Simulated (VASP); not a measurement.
# InSe (C2/m) in VASP: notebook

InSe is run at these levels: PBE+D4; tasks: relaxation of shape and atoms at fixed volume.

All numbers are computed with VASP 6.6.1; they aren't measurements. Logs are shortened: lines on timing, memory, paths and dates and some standing lists are left out, and cuts for length are marked.

## (1) The cell of the first run

The structure is monoclinic, space group C2/m (No. 12). Conventional cell: a = 11.831 Å, b = 4.106 Å, c = 4.379 Å, α = 90.00°, β = 110.91°, γ = 90.00°. Within 3.5 Å of In (site symmetry m) lie 5 Se at 2.66 to 3.38 Å and 1 In at 2.78 Å. Se (site symmetry m) has 5 In at 2.66 to 3.38 Å and 3 Se at 3.35 to 3.58 Å within 3.6 Å.

## (2) Relaxation of shape and atoms at fixed volume, PBE+D4 (24.84 Å³/atom)

INCAR reads:

```
PREC     = Accurate       # precision mode
ENCUT    = 600            # plane-wave cutoff, eV
EDIFF    = 1E-6           # SCF threshold, eV
ISMEAR   = 0              # smearing method
SIGMA    = 0.05           # smearing width, eV
LREAL    = F              # projectors in reciprocal space
LASPH    = T              # aspherical terms in the spheres
NELM     = 100            # most SCF steps
ALGO     = Normal         # electronic algorithm
ISIF     = 4              # what is computed and relaxed
LWAVE    = F              # write WAVECAR
LCHARG   = F              # write CHGCAR
GGA      = PE             # functional
IVDW     = 13             # dispersion correction
IBRION   = 2              # ionic algorithm
NSW      = 60             # ionic steps
EDIFFG   = -0.01          # ionic threshold
```

KPOINTS reads:

```
regular mesh
0
Gamma
  6 6 6
```

POSCAR reads:

```
InSe
1.0
    5.9152331846     -2.0529384840      0.0351987818
    5.9152331846      2.0529384840      0.0351987818
   -1.5868194972      0.0000000000      4.0813145174
In Se
2 2
Direct
    0.8840509279      0.8840509279      0.0108074098
    0.1159490721      0.1159490721      0.9891925902
    0.6513001680      0.6513001680      0.6295102702
    0.3486998320      0.3486998320      0.3704897298
```

Potentials or basis: VASP PAW PBE potentials, release 64 (In_d, Se).

Command:

```bash
$ cat potpaw_PBE.64/In_d/POTCAR potpaw_PBE.64/Se/POTCAR > POTCAR
$ mpirun -np 1 vasp_std > vasp.out
```

OUTCAR:

```text
PREC = Accurate
   ENCUT = 600
   EDIFF = 1E-6
   ISMEAR = 0
   LREAL = F
   LASPH = T
   NELM = 100
   ISIF = 4
   GGA = PE
   IVDW = 13
   IBRION = 2
   NSW = 60
   EDIFFG = -0.01

 ion  position               nearest neighbor table
   1  0.884  0.884  0.011-   3 2.66   4 2.71   4 2.71   2 2.78   4 3.38   4 3.38   2 3.75   2 3.75

   2  0.116  0.116  0.989-   4 2.66   3 2.71   3 2.71   1 2.78   3 3.38   3 3.38   1 3.75   1 3.75

   3  0.651  0.651  0.630-   1 2.66   2 2.71   2 2.71   2 3.38   2 3.38
   4  0.349  0.349  0.370-   2 2.66   1 2.71   1 2.71   1 3.38   1 3.38

  LATTYP: Found a base centered monoclinic cell.
 ALAT       =    11.8306758188
 B/A-ratio  =     0.3470534592
 C/A-ratio  =     0.3701344767
 COS(beta)  =    -0.3568227666

  Lattice vectors:

 A1 = (   5.9152331846,  -2.0529384840,   0.0351987818)
 A2 = (   5.9152331846,   2.0529384840,   0.0351987818)
 A3 = (  -1.5868194972,   0.0000000000,   4.0813145174)

Analysis of symmetry for initial positions (statically):
=====================================================================
 Subroutine PRICEL returns:
 Original cell was already a primitive cell.

 Routine SETGRP: Setting up the symmetry group for a
 base centered monoclinic supercell.

 Subroutine GETGRP returns: Found  4 space group operations
 (whereof  4 operations were pure point group operations)
 out of a pool of  4 trial point group operations.

The static configuration has the point symmetry C_2h.

Analysis of symmetry for dynamics (positions and initial velocities):
=====================================================================
 Subroutine PRICEL returns:
 Original cell was already a primitive cell.

 Routine SETGRP: Setting up the symmetry group for a
 base centered monoclinic supercell.

 Subroutine GETGRP returns: Found  4 space group operations
 (whereof  4 operations were pure point group operations)
 out of a pool of  4 trial point group operations.

The dynamic configuration has the point symmetry C_2h.

 Subroutine INISYM returns: Found  4 space group operations
 (whereof  4 operations are pure point group operations),
 and found     1 'primitive' translations

----------------------------------------------------------------------------------------

                                     Primitive cell

  volume of cell :      99.3531

  direct lattice vectors                    reciprocal lattice vectors
     5.915233185 -2.052938484  0.035198782     0.084332412 -0.243553328  0.032788533
     5.915233185  2.052938484  0.035198782     0.084332412  0.243553328  0.032788533
    -1.586819497  0.000000000  4.081314517    -0.001454628  0.000000000  0.244453536

  length of vectors
     6.261451829  6.261451829  4.378941003     0.259817758  0.259817758  0.244457864

  position of ions in fractional coordinates (direct lattice)
     0.884050928  0.884050928  0.010807410
     0.115949072  0.115949072  0.989192590
     0.651300168  0.651300168  0.629510270
     0.348699832  0.348699832  0.370489730

  ion indices of the primitive-cell ions
   primitive index   ion index
                 1           1
                 2           2
                 3           3
                 4           4

----------------------------------------------------------------------------------------

 KPOINTS: regular mesh

Automatic generation of k-mesh.
 Grid dimensions read from file:
 generate k-points for:    6    6    6

 Generating k-lattice:

  Cartesian coordinates                     Fractional coordinates (reciprocal lattice)
     0.014055402 -0.040592221  0.005464756     0.166666667  0.000000000  0.000000000
     0.014055402  0.040592221  0.005464756     0.000000000  0.166666667  0.000000000
    -0.000242438  0.000000000  0.040742256     0.000000000  0.000000000  0.166666667

  Length of vectors
     0.043302960  0.043302960  0.040742977

  Shift w.r.t. Gamma in fractional coordinates (k-lattice)
     0.000000000  0.000000000  0.000000000

 Subroutine IBZKPT returns following result:
 ===========================================

 Found     68 irreducible k-points:

 Following reciprocal coordinates:
            Coordinates               Weight
  0.000000  0.000000  0.000000      1.000000
  0.166667  0.000000  0.000000      4.000000
  0.333333 -0.000000  0.000000      4.000000
  0.500000  0.000000  0.000000      2.000000
  0.166667  0.166667  0.000000      2.000000
  0.333333  0.166667  0.000000      4.000000
[... 16 lines left out ...]
 -0.333333  0.166667  0.166667      4.000000
 -0.166667  0.166667  0.166667      4.000000
 [... further k-points ...]
   k-points           NKPTS =     68   k-points in BZ     NKDIM =     68   number of bands    NBANDS=     23
   number of dos      NEDOS =    301   number of ions     NIONS =      4
   total plane-waves  NPLWV =  90000
   dimension x,y,z NGX =    50 NGY =   50 NGZ =   36
   dimension x,y,z NGXF=   100 NGYF=  100 NGZF=   72
   ions per type =               2   2
   NGX,Y,Z   is equivalent  to a cutoff of  13.28, 13.28, 13.67 a.u.
   NGXF,Y,Z  is equivalent  to a cutoff of  26.55, 26.55, 27.33 a.u.
 SYSTEM =  unknown system
   PREC   = accura    normal or accurate (medium, high low for compatibility)
   ISTART =      0    job   : 0-new  1-cont  2-samecut
   ICHARG =      2    charge: 1-file 2-atom 10-const
   ISPIN  =      1    spin polarized calculation?
   LNONCOLLINEAR =      F non collinear calculations
   LSORBIT =      F    spin-orbit coupling
   LASPH  =      T    aspherical Exc in radial PAW
   ENCUT  =  600.0 eV  44.10 Ry    6.64 a.u.  12.51 12.51  8.75*2*pi/ulx,y,z
   NELM   =    100;   NELMIN=  2; NELMDL= -5     # of ELM steps
   EDIFF  = 0.1E-05   stopping-criterion for ELM
   LREAL  =      F    real-space projection
   EDIFFG = -.1E-01   stopping-criterion for IOM
   NSW    =     60    number of steps for IOM
   IBRION =      2    ionic relax: 0-MD 1-quasi-New 2-CG
   NFREE  =      1    steps in history (QN), initial steepest desc. (CG)
   ISIF   =      4    stress and relaxation
   ISYM   =      2    0-nonsym 1-usesym 2-fastsym
   POTIM  = 0.5000    time-step for ionic-motion
   TEBEG  =    0.0;   TEEND  =   0.0 temperature during run
   PSTRESS=    0.0 pullay stress
   NELECT =      38.0000    total number of electrons
   NUPDOWN=      -1.0000    fix difference up-down
   EMIN   =  10.00;   EMAX   =-10.00  energy-range for DOS
   EFERMI =   0.00;   METHOD = LEGACY
   ISMEAR =     0;   SIGMA  =   0.05  broadening in eV -4-tet -1-fermi 0-gaus
   EFERMI_NEDOS =   21; number of points for ismear=-14 and -15
   IALGO  =     38    algorithm
   IMIX   =      4    mixing-type and parameters
     AMIX     =   0.40;   BMIX     =  1.00
     AMIX_MAG =   1.60;   BMIX_MAG =  1.00
  volume/ion in A,a.u.               =      24.84       167.62
  Fermi-wavevector in a.u.,A,eV,Ry     =   1.188344  2.245645 19.213625  1.412162
  Thomas-Fermi vector in A             =   2.324476
   LORBIT       =      0    0 simple, 1 ext, 2 COOP (PROOUT), +10 PAW based schemes
   GGA     = PE    functional components
   LHFCALC =     F    Hartree Fock is set to
   AEXX    =    0.0000 exact exchange contribution
   IVDW    =    13    specifies the selected vdW correction
   LEPSILON=     F    determine dielectric tensor
   LRPA    =     F    only Hartree local field effects (RPA)
 conjugate gradient relaxation of ions
 non-spin polarized calculation
 Gauss-broadening in eV      SIGMA  =   0.05
  energy-cutoff  :      600.00
  volume of cell :       99.35
 maximum number of plane-waves:      3331
   NGX = 25   NGY = 25   NGZ = 17

--------------------------------------- Ionic step        1  -------------------------------------------

 number of electron      37.9999999 magnetization

 Free energy of the ion-electron system (eV)
  ---------------------------------------------------
  ext. energy  EPLUGINS =         0.00000000
  ---------------------------------------------------
  free energy    TOTEN  =       -13.90763558 eV

  energy without entropy =      -13.90763558  energy(sigma->0) =      -13.90763558

------------------------ aborting loop because EDIFF is reached ----------------------------------------

  DFT-D4 for vdW energy calculation

  Edisp (eV):   -1.54296

  FORCE on cell =-STRESS in cart. coord.  units (eV):
  Direction    XX          YY          ZZ          XY          YZ          ZX
  --------------------------------------------------------------------------------------
  -------------------------------------------------------------------------------------
  Total       1.28886     1.17073     1.09025     0.00000     0.00000     0.05975
  in kB      20.78432    18.87935    17.58153     0.00000     0.00000     0.96347
  external pressure =       19.08 kB  Pullay stress =        0.00 kB
[... 103 lines left out ...]
  FREE ENERGIE OF THE ION-ELECTRON SYSTEM (eV)
  ---------------------------------------------------
  free  energy   TOTEN  =       -15.4529947849 eV

  energy  without entropy=      -15.4529947849  energy(sigma->0) =      -15.45299478

[... ionic steps 4 to 12 ...]

--------------------------------------- Ionic step       13  -------------------------------------------

 number of electron      38.0000004 magnetization

------------------------ aborting loop because EDIFF is reached ----------------------------------------

  DFT-D4 for vdW energy calculation

  Edisp (eV):   -1.54305
[... 73 lines left out ...]
  energy  without entropy=      -15.4556202911  energy(sigma->0) =      -15.45562029

--------------------------------------- Ionic step       15  -------------------------------------------

 number of electron      38.0000003 magnetization

 Free energy of the ion-electron system (eV)
  ---------------------------------------------------
  ext. energy  EPLUGINS =         0.00000000
  ---------------------------------------------------
  free energy    TOTEN  =       -13.91267919 eV

  energy without entropy =      -13.91267919  energy(sigma->0) =      -13.91267919

 E-fermi :   5.7604     XC(G=0):  -9.8483

 val. band max:        5.5149127249   @ k =  -0.3333  -0.3333   0.3333
 cond. band min:       5.9907221759   @ k =   0.3333   0.3333   0.0000
 fundamental gap:      0.4758094510
 Fermi energy:         5.7604164211

 k-point     1 :       0.0000    0.0000    0.0000
  band No.  band energies     occupation
      1      -9.2024      2.00000
      2      -9.1449      2.00000
      3      -8.8929      2.00000
      4      -8.8912      2.00000
      5      -8.8634      2.00000
      6      -8.8602      2.00000
[... 613 lines left out ...]
     22       9.2965      0.00000
     23       9.6992      0.00000

 [... further k-points ...]

------------------------ aborting loop because EDIFF is reached ----------------------------------------

  DFT-D4 for vdW energy calculation

  Edisp (eV):   -1.54300

  FORCE on cell =-STRESS in cart. coord.  units (eV):
  Direction    XX          YY          ZZ          XY          YZ          ZX
  --------------------------------------------------------------------------------------
  -------------------------------------------------------------------------------------
  Total       0.70296     0.72361     0.69129     0.00000     0.00000    -0.00194
  in kB      11.33598    11.66901    11.14783     0.00000     0.00000    -0.03136
  external pressure =       11.38 kB  Pullay stress =        0.00 kB
[... 19 lines left out ...]
  FREE ENERGIE OF THE ION-ELECTRON SYSTEM (eV)
  ---------------------------------------------------
  free  energy   TOTEN  =       -15.4556820458 eV

  energy  without entropy=      -15.4556820458  energy(sigma->0) =      -15.45568205

 reached required accuracy - stopping structural energy minimisation
```

Wall time 24 min (1 thread of AMD EPYC 7R13 (Zen 3), shared host); peak memory 0.39 GiB.

Results:

| Item | Value |
| --- | --- |
| Free energy | -15.4557 eV |
| Energy gained by relaxing | 1.3 meV/atom |
| Ionic steps | 15 |
| Pressure after relaxing | 1.1 GPa |
| Largest force after relaxing | 0.009 eV/Å |
| Band gap on the k mesh | 0.48 eV (least direct gap 1.06 eV) |
| Dispersion energy per atom | -0.386 eV |

Forces in eV/Å, atoms in the order of the input:
```
In   0.004  0.000  0.003
In  -0.004  0.000 -0.003
Se  -0.005  0.000  0.008
Se   0.005  0.000 -0.008
```

Step by step:
| step | energy change (eV) | largest force (eV/Å) | pressure (GPa) | volume (Å³) |
| --- | --- | --- | --- | --- |
| 1 | 0.0000 | 0.1341 | 1.91 | 99.35 |
| 2 | -0.0020 | 0.0694 | 1.69 | 99.35 |
| 3 | -0.0024 | 0.0717 | 1.55 | 99.35 |
| 4 | -0.0036 | 0.0373 | 1.42 | 99.35 |
| 5 | -0.0039 | 0.0175 | 1.34 | 99.35 |
| 6 | -0.0040 | 0.0160 | 1.32 | 99.35 |
| 7 | -0.0042 | 0.0170 | 1.29 | 99.35 |
| 8 | -0.0043 | 0.0212 | 1.27 | 99.35 |
| 9 | -0.0043 | 0.0256 | 1.27 | 99.35 |
| 10 | -0.0044 | 0.0244 | 1.26 | 99.35 |
| 11 | -0.0047 | 0.0212 | 1.23 | 99.35 |
| 12 | -0.0049 | 0.0155 | 1.19 | 99.35 |
| 13 | -0.0050 | 0.0254 | 1.17 | 99.35 |
| 14 | -0.0050 | 0.0160 | 1.17 | 99.35 |
| 15 | -0.0051 | 0.0094 | 1.14 | 99.35 |

Final structure:
```xyz
4
Lattice="5.9680 -2.0618 0.0534 5.9680 2.0618 0.0534 -1.5882 0.0000 4.0229" Properties=species:S:1:pos:R:3 pbc="T T T"
In    8.9527    0.0000    4.1142
In    1.3950    0.0000    0.0155
Se    6.7587    0.0000    2.5855
Se    3.5890    0.0000    1.5442
```

Caveat: spin-orbit coupling is left out, which moves the levels of the heavy elements. A k mesh can miss the band edges.

(Continued in part 2 of 2.)
